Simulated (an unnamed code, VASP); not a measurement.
## MnCl2 in VASP and in the unnamed code

INCAR

```
SYSTEM = MnCl2
PREC = Accurate ; ENCUT = 680
EDIFF = 1E-6 ; ISMEAR = 0
SIGMA = 0.05 ; LREAL = .FALSE.
LASPH = .TRUE. ; NELM = 200
ALGO = Normal ; ISIF = 2
LWAVE = .FALSE. ; LCHARG = .FALSE.
ISPIN = 2 ; MAGMOM = 5 0 0
LORBIT = 11 ; LMAXMIX = 4
LDAU = .TRUE. ; LDAUTYPE = 2
LDAUL = 2 -1 ; LDAUU = 7 0
LDAUJ = 0 0 ; LDAUPRINT = 1
GGA = CA ; NBANDS = 26
GGA_COMPAT = .FALSE.
```

File KPOINTS:

```
regular mesh
0
G
  6 6 6
  0 0 0
```

File POSCAR:

```
MnCl2
1.0
    1.8430003400      1.0640567400      5.8233308300
   -1.8430003400      1.0640567400      5.8233308300
    0.0000000000     -2.1281134900      5.8233308300
Mn Cl
1 2
Direct
    0.0000000000      0.0000000000      0.0000000000
    0.2500000000      0.2500000000      0.2500000000
    0.7500000000      0.7500000000      0.7500000000
```

Input for the unnamed code:

```yaml
crystal:
  lattice:
    - [1.84300034, 1.06405674, 5.82333083]
    - [-1.84300034, 1.06405674, 5.82333083]
    - [0.0, -2.12811349, 5.82333083]
  atoms:
    - { symbol: Mn, position: [0.0, 0.0, 0.0], spin: 5.0 }
    - { symbol: Cl, position: [0.25, 0.25, 0.25] }
    - { symbol: Cl, position: [0.75, 0.75, 0.75] }
basis:
  ecutwfc: 420
  ecutrho_ratio: 4
kpoints:
  mp_grid: { grid: [6, 6, 6] }
hamiltonian:
  xc: lda
  hubbard: { sites: [{ site: 0, l: d, u_eff: 7.0 }] }
scf:
  occupations: { method: gaussian, width: 0.05 }
output:
  forces: true
  stress: true
  eigenvalues: true
  populations: true
  hubbard: { sites: [{ site: 0, l: d }] }
  write_density: true
  write_potential: true
  elf: true
  volumetric_format: npy
magnetization:
  spin_polarized: true
```

Alike in both runs: task single point; functional LDA; k mesh 6 × 6 × 6; occupations gaussian, width 0.05 eV; collinear spin; Hubbard terms Mn d U = 7.0 eV.

```csv
,VASP,unnamed code
version,VASP 6.6.1,unnamed code
potentials or method,"VASP PAW LDA potentials, release 64 (Mn_sv, Cl)","scalar-relativistic, plane waves, PAW"
plane-wave cutoff (eV),680,420
valence electrons in the cell,29,29
```

The unnamed code gave:

| Property | Result |
| --- | --- |
| gap on the k mesh at the Fermi level (eV) | 3.91 |
| least direct gap on the mesh (eV) | 4.03 |
| pressure (GPa) | -2.6 |
| traceless stress, the component that is largest in VASP (GPa) | -0.84 |
| rms of the force components (eV/Å) | 0.230 |
| net moment per atom (μB) | 1.67 |
| size of the moment on the site where the two differ most (μB) | 4.55 |

Problem. Which values does VASP return?

Solution. gap on the k mesh at the Fermi level (eV): 4.04; least direct gap on the mesh (eV): 4.16; pressure (GPa): -3.8; traceless stress, the component that is largest in VASP (GPa): -0.58; rms of the force components (eV/Å): 0.286; net moment per atom (μB): 1.67; size of the moment on the site where the two differ most (μB): 4.60.

LDA's correlation is that of Perdew and Zunger in VASP and of Perdew and Wang (1992) in the unnamed code. Site moments also hang on the region over which each program counts them. The programs project onto different local orbitals, so the same U acts differently, and such runs can settle in different states. Atom by atom the forces differ by 0.056 eV/Å (rms over components).

How long it took:

- unnamed code: 5.1 s of wall time on 2 threads of an Arm Neoverse V1, started by `dft run input.yaml --threads 2 --pin off --max-ram 3072MiB --backend cpu --events-out ev --progress --plain --runs-dir out`.

Each time is that of a single run on a host shared with other jobs, which can slow it. A run may also have computed things that aren't shown. The unnamed code was a development build.
